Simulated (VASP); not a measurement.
# WS2 (R3m) in VASP: a series of runs

Runs on WS2. Level: PBE+D3(BJ). Tasks: single point, relaxation of cell and atoms.

Program: VASP 6.6.1. These are calculated values, not measurements. Logs are shortened: lines on timing, memory, paths and dates and some standing lists are left out, and cuts for length are marked.

### Step 1. The cell of the first run

The structure is trigonal, space group R3m (No. 160). The conventional cell has a = 3.158 Å, b = 3.158 Å, c = 18.125 Å, α = 90.00°, β = 90.00°, γ = 120.00°. W (site symmetry 3m) has 6 S at 2.41 Å and 6 W at 3.16 Å within 3.2 Å. S (site symmetry 3m) has 3 W at 2.41 Å and 7 S at 3.15 to 3.16 Å within 3.2 Å. Within 3.2 Å of S (site symmetry 3m) lie 3 W at 2.41 Å and 7 S at 3.15 to 3.16 Å.

### Step 2. Single point, PBE+D3(BJ)

Input file INCAR:

```
SYSTEM = WS2
  ALGO = Normal
  EDIFF = 1E-6
  ENCUT = 520
  GGA = PE
  ISIF = 2
  ISMEAR = -1
  IVDW = 12
  LASPH = .TRUE.
  LCHARG = .TRUE.
  LELF = .TRUE.
  LREAL = .FALSE.
  LVHAR = .TRUE.
  LWAVE = .FALSE.
  NBANDS = 20
  NELM = 100
  PREC = Accurate
  SIGMA = 0.02
```

Input file KPOINTS:

```
k-points
0
G
  8 8 8
  0 0 0
```

Input file POSCAR:

```
WS2
1.0
    1.5787673126      0.9115017329      6.0415736158
   -1.5787673126      0.9115017329      6.0415736158
    0.0000000000     -1.8230034658      6.0415736158
W S
1 2
Direct
   -0.0000231004     -0.0000231004     -0.0000231004
    0.4201088908      0.4201088908      0.4201088908
    0.2465808763      0.2465808763      0.2465808763
```

Potentials or basis: VASP PAW PBE potentials, release 64 (W_sv, S).

Launch:

```console
$ cat potpaw_PBE.64/W_sv/POTCAR potpaw_PBE.64/S/POTCAR > POTCAR
$ mpirun -np 1 vasp_std > vasp.out
```

OUTCAR:

```text
SYSTEM = WS2
   EDIFF = 1E-6
   ENCUT = 520
   GGA = PE
   ISIF = 2
   ISMEAR = -1
   IVDW = 12
   LASPH = .TRUE.
   LREAL = .FALSE.
   NELM = 100
   PREC = Accurate
 IVDW          = 12

 ion  position               nearest neighbor table
   1  1.000  1.000  1.000-   3 2.41   3 2.41   3 2.41   2 2.41   2 2.41   2 2.41
   2  0.420  0.420  0.420-   1 2.41   1 2.41   1 2.41
   3  0.247  0.247  0.247-   1 2.41   1 2.41   1 2.41

  LATTYP: Found a trigonal (rhomboedric) cell.
 ALAT       =     6.3106222666
 COS(alpha) =     0.8748237674

  Lattice vectors:

 A1 = (   1.5787673126,   0.9115017329,   6.0415736158)
 A2 = (  -1.5787673126,   0.9115017329,   6.0415736158)
 A3 = (   0.0000000000,  -1.8230034658,   6.0415736158)

Analysis of symmetry for initial positions (statically):
=====================================================================
 Subroutine PRICEL returns:
 Original cell was already a primitive cell.

 Routine SETGRP: Setting up the symmetry group for a
 trigonal (rhombohedral) supercell.

 Subroutine GETGRP returns: Found  6 space group operations
 (whereof  6 operations were pure point group operations)
 out of a pool of 12 trial point group operations.

The static configuration has the point symmetry C_3v.

Analysis of symmetry for dynamics (positions and initial velocities):
=====================================================================
 Subroutine PRICEL returns:
 Original cell was already a primitive cell.

 Routine SETGRP: Setting up the symmetry group for a
 trigonal (rhombohedral) supercell.

 Subroutine GETGRP returns: Found  6 space group operations
 (whereof  6 operations were pure point group operations)
 out of a pool of 12 trial point group operations.

The dynamic configuration has the point symmetry C_3v.

 Subroutine INISYM returns: Found  6 space group operations
 (whereof  6 operations are pure point group operations),
 and found     1 'primitive' translations

----------------------------------------------------------------------------------------

                                     Primitive cell

  volume of cell :      52.1647

  direct lattice vectors                    reciprocal lattice vectors
     1.578767313  0.911501733  6.041573616     0.316702782  0.182848436  0.055173264
    -1.578767313  0.911501733  6.041573616    -0.316702782  0.182848436  0.055173264
     0.000000000 -1.823003466  6.041573616     0.000000000 -0.365696873  0.055173264

  length of vectors
     6.310622267  6.310622267  6.310622267     0.369835493  0.369835493  0.369835493

  position of ions in fractional coordinates (direct lattice)
     0.999976900  0.999976900  0.999976900
     0.420108891  0.420108891  0.420108891
     0.246580876  0.246580876  0.246580876

  ion indices of the primitive-cell ions
   primitive index   ion index
                 1           1
                 2           2
                 3           3

----------------------------------------------------------------------------------------

 KPOINTS: k-points

Automatic generation of k-mesh.
 Grid dimensions read from file:
 generate k-points for:    8    8    8

 Generating k-lattice:

  Cartesian coordinates                     Fractional coordinates (reciprocal lattice)
     0.039587848  0.022856055  0.006896658     0.125000000  0.000000000 -0.000000000
    -0.039587848  0.022856055  0.006896658     0.000000000  0.125000000 -0.000000000
     0.000000000 -0.045712109  0.006896658    -0.000000000 -0.000000000  0.125000000

  Length of vectors
     0.046229437  0.046229437  0.046229437

  Shift w.r.t. Gamma in fractional coordinates (k-lattice)
     0.000000000  0.000000000  0.000000000

 Subroutine IBZKPT returns following result:
 ===========================================

 Found     65 irreducible k-points:

 Following reciprocal coordinates:
            Coordinates               Weight
  0.000000  0.000000  0.000000      1.000000
  0.125000  0.000000 -0.000000      6.000000
  0.250000  0.000000 -0.000000      6.000000
  0.375000 -0.000000 -0.000000      6.000000
  0.500000  0.000000 -0.000000      3.000000
  0.125000  0.125000 -0.000000      6.000000
[... 16 lines left out ...]
  0.250000  0.125000  0.125000      6.000000
  0.375000  0.125000  0.125000      6.000000
 [... further k-points ...]
   k-points           NKPTS =     65   k-points in BZ     NKDIM =     65   number of bands    NBANDS=     20
   number of dos      NEDOS =    301   number of ions     NIONS =      3
   total plane-waves  NPLWV = 110592
   dimension x,y,z NGX =    48 NGY =   48 NGZ =   48
   dimension x,y,z NGXF=    96 NGYF=   96 NGZF=   96
   ions per type =               1   2
   NGX,Y,Z   is equivalent  to a cutoff of  12.65, 12.65, 12.65 a.u.
   NGXF,Y,Z  is equivalent  to a cutoff of  25.29, 25.29, 25.29 a.u.
 SYSTEM =  WS2
   PREC   = accura    normal or accurate (medium, high low for compatibility)
   ISTART =      0    job   : 0-new  1-cont  2-samecut
   ICHARG =      2    charge: 1-file 2-atom 10-const
   ISPIN  =      1    spin polarized calculation?
   LNONCOLLINEAR =      F non collinear calculations
   LSORBIT =      F    spin-orbit coupling
   LASPH  =      T    aspherical Exc in radial PAW
   ENCUT  =  520.0 eV  38.22 Ry    6.18 a.u.  11.73 11.73 11.73*2*pi/ulx,y,z
   NELM   =    100;   NELMIN=  2; NELMDL= -5     # of ELM steps
   EDIFF  = 0.1E-05   stopping-criterion for ELM
   LREAL  =      F    real-space projection
   EDIFFG = 0.1E-04   stopping-criterion for IOM
   NSW    =      0    number of steps for IOM
   IBRION =     -1    ionic relax: 0-MD 1-quasi-New 2-CG
   NFREE  =      0    steps in history (QN), initial steepest desc. (CG)
   ISIF   =      2    stress and relaxation
   ISYM   =      2    0-nonsym 1-usesym 2-fastsym
   POTIM  = 0.5000    time-step for ionic-motion
   TEBEG  =    0.0;   TEEND  =   0.0 temperature during run
   PSTRESS=    0.0 pullay stress
   NELECT =      26.0000    total number of electrons
   NUPDOWN=      -1.0000    fix difference up-down
   EMIN   =  10.00;   EMAX   =-10.00  energy-range for DOS
   EFERMI =   0.00;   METHOD = LEGACY
   ISMEAR =    -1;   SIGMA  =   0.02  broadening in eV -4-tet -1-fermi 0-gaus
   EFERMI_NEDOS =   21; number of points for ismear=-14 and -15
   IALGO  =     38    algorithm
   IMIX   =      4    mixing-type and parameters
     AMIX     =   0.40;   BMIX     =  1.00
     AMIX_MAG =   1.60;   BMIX_MAG =  1.00
  volume/ion in A,a.u.               =      17.39       117.34
  Fermi-wavevector in a.u.,A,eV,Ry     =   1.297997  2.452858 22.923038  1.684796
  Thomas-Fermi vector in A             =   2.429353
   LORBIT       =      0    0 simple, 1 ext, 2 COOP (PROOUT), +10 PAW based schemes
   GGA     = PE    functional components
   LHFCALC =     F    Hartree Fock is set to
   AEXX    =    0.0000 exact exchange contribution
   IVDW    =    12    specifies the selected vdW correction
   LEPSILON=     F    determine dielectric tensor
   LRPA    =     F    only Hartree local field effects (RPA)
 non-spin polarized calculation
  energy-cutoff  :      520.00
  volume of cell :       52.16
 maximum number of plane-waves:      1420
   NGX = 23   NGY = 23   NGZ = 23

 number of electron      25.9999998 magnetization

 Free energy of the ion-electron system (eV)
  ---------------------------------------------------
  ext. energy  EPLUGINS =         0.00000000
  ---------------------------------------------------
  free energy    TOTEN  =       -23.58897963 eV

  energy without entropy =      -23.58897963  energy(sigma->0) =      -23.58897963

 E-fermi :   8.2289     XC(G=0): -11.0974

 val. band max:        7.8194426754   @ k =   0.5000   0.5000   0.5000
 cond. band min:       8.9014656784   @ k =  -0.2500   0.1250   0.0000
 fundamental gap:      1.0820230030
 Fermi energy:         8.2289354358

 k-point     1 :       0.0000    0.0000    0.0000
  band No.  band energies     occupation
      1     -66.8847      2.00000
      2     -31.1427      2.00000
      3     -30.9653      2.00000
      4     -30.9653      2.00000
      5      -7.9244      2.00000
      6      -5.8687      2.00000
[... 12 lines left out ...]
     19      15.5090      0.00000
     20      16.6556      0.00000

 k-point     2 :       0.1250    0.0000   -0.0000
  band No.  band energies     occupation
      1     -66.8819      2.00000
      2     -31.1329      2.00000
      3     -31.0193      2.00000
      4     -30.9778      2.00000
      5      -7.6591      2.00000
      6      -5.7959      2.00000
[... 12 lines left out ...]
     19      16.2527      0.00000
     20      16.6401      0.00000

 k-point     3 :       0.2500    0.0000   -0.0000
  band No.  band energies     occupation
      1     -66.8753      2.00000
      2     -31.1477      2.00000
      3     -31.1093      2.00000
      4     -31.0080      2.00000
      5      -6.9493      2.00000
      6      -5.6018      2.00000
[... 12 lines left out ...]
     19      15.9412      0.00000
     20      16.5983      0.00000

 k-point     4 :       0.3750   -0.0000   -0.0000
  band No.  band energies     occupation
      1     -66.8687      2.00000
      2     -31.2734      2.00000
      3     -31.0855      2.00000
      4     -31.0379      2.00000
      5      -6.0815      2.00000
      6      -5.3774      2.00000
[... 12 lines left out ...]
     19      14.7615      0.00000
     20      15.2710      0.00000

 k-point     5 :       0.5000    0.0000   -0.0000
  band No.  band energies     occupation
      1     -66.8660      2.00000
      2     -31.3247      2.00000
      3     -31.0757      2.00000
      4     -31.0503      2.00000
      5      -5.6331      2.00000
      6      -5.2805      2.00000
[... 12 lines left out ...]
     19      14.2664      0.00000
     20      14.9812      0.00000
[... 353 lines left out ...]
      6      -5.4225      2.00000
[... 12 lines left out ...]
     19      14.6626      0.00000
     20      15.9794      0.00000

 k-point    22 :       0.1250    0.1250    0.1250
  band No.  band energies     occupation
      1     -66.8847      2.00000
      2     -31.1427      2.00000
      3     -30.9652      2.00000
      4     -30.9652      2.00000
      5      -7.8896      2.00000
      6      -5.9445      2.00000
[... 12 lines left out ...]
     19      15.5883      0.00000
     20      16.8041      0.00000

 k-point    23 :       0.2500    0.1250    0.1250
  band No.  band energies     occupation
      1     -66.8819      2.00000
      2     -31.1329      2.00000
      3     -31.0193      2.00000
      4     -30.9778      2.00000
      5      -7.6034      2.00000
      6      -5.9066      2.00000
[... 12 lines left out ...]
     19      16.3864      0.00000
     20      16.6312      0.00000

 k-point    24 :       0.3750    0.1250    0.1250
  band No.  band energies     occupation
      1     -66.8753      2.00000
      2     -31.1477      2.00000
      3     -31.1093      2.00000
      4     -31.0080      2.00000
      5      -6.8816      2.00000
      6      -5.7101      2.00000
[... 12 lines left out ...]
     19      16.1434      0.00000
     20      16.4574      0.00000

 [... further k-points ...]

------------------------ aborting loop because EDIFF is reached ----------------------------------------

 Edisp (eV)   -1.30953

 E8    (eV) :    -0.5505

  FORCE on cell =-STRESS in cart. coord.  units (eV):
  Direction    XX          YY          ZZ          XY          YZ          ZX
  --------------------------------------------------------------------------------------
  -------------------------------------------------------------------------------------
  Total      -0.01598    -0.01598    -0.01264     0.00000     0.00000     0.00000
  in kB      -0.49085    -0.49085    -0.38829     0.00000     0.00000     0.00000
  external pressure =       -0.46 kB  Pullay stress =        0.00 kB

 VOLUME and BASIS-vectors are now :
 -----------------------------------------------------------------------------
  energy-cutoff  :      520.00
  volume of cell :       52.16
      direct lattice vectors                 reciprocal lattice vectors
     1.578767313  0.911501733  6.041573616     0.316702782  0.182848436  0.055173264
    -1.578767313  0.911501733  6.041573616    -0.316702782  0.182848436  0.055173264
     0.000000000 -1.823003466  6.041573616     0.000000000 -0.365696873  0.055173264

 POSITION                                       TOTAL-FORCE (eV/Angst)
 -----------------------------------------------------------------------------------
      0.00000      0.00000     18.12430         0.000000     -0.000000      0.000257
      0.00000      0.00000      7.61436         0.000000      0.000000      0.002798
      0.00000      0.00000      4.46921         0.000000      0.000000     -0.003055
 -----------------------------------------------------------------------------------
    total drift:                               -0.000000     -0.000000     -0.000008

  FREE ENERGIE OF THE ION-ELECTRON SYSTEM (eV)
  ---------------------------------------------------
  free  energy   TOTEN  =       -24.8985090330 eV

  energy  without entropy=      -24.8985090330  energy(sigma->0) =      -24.89850903
```

Wall time 2.3 min (1 thread of Intel Xeon 6975P-C (Granite Rapids), shared host); peak memory 0.34 GiB.

Results:

```
Free energy                : -24.8985 eV
Pressure                   : 0.0 GPa
Largest force              : 0.003 eV/Å
Band gap on the k mesh     : 1.08 eV, indirect (least direct gap 2.22 eV)
Dispersion energy per atom : -0.437 eV
```

Forces in eV/Å, atoms in the order of the input:
```
W    0.000  0.000  0.000
S    0.000  0.000  0.003
S    0.000  0.000 -0.003
```

Caveat: spin-orbit coupling is left out, which moves the levels of the heavy elements. A k mesh can miss the band edges.

(Part 1 of 2 ends here.)
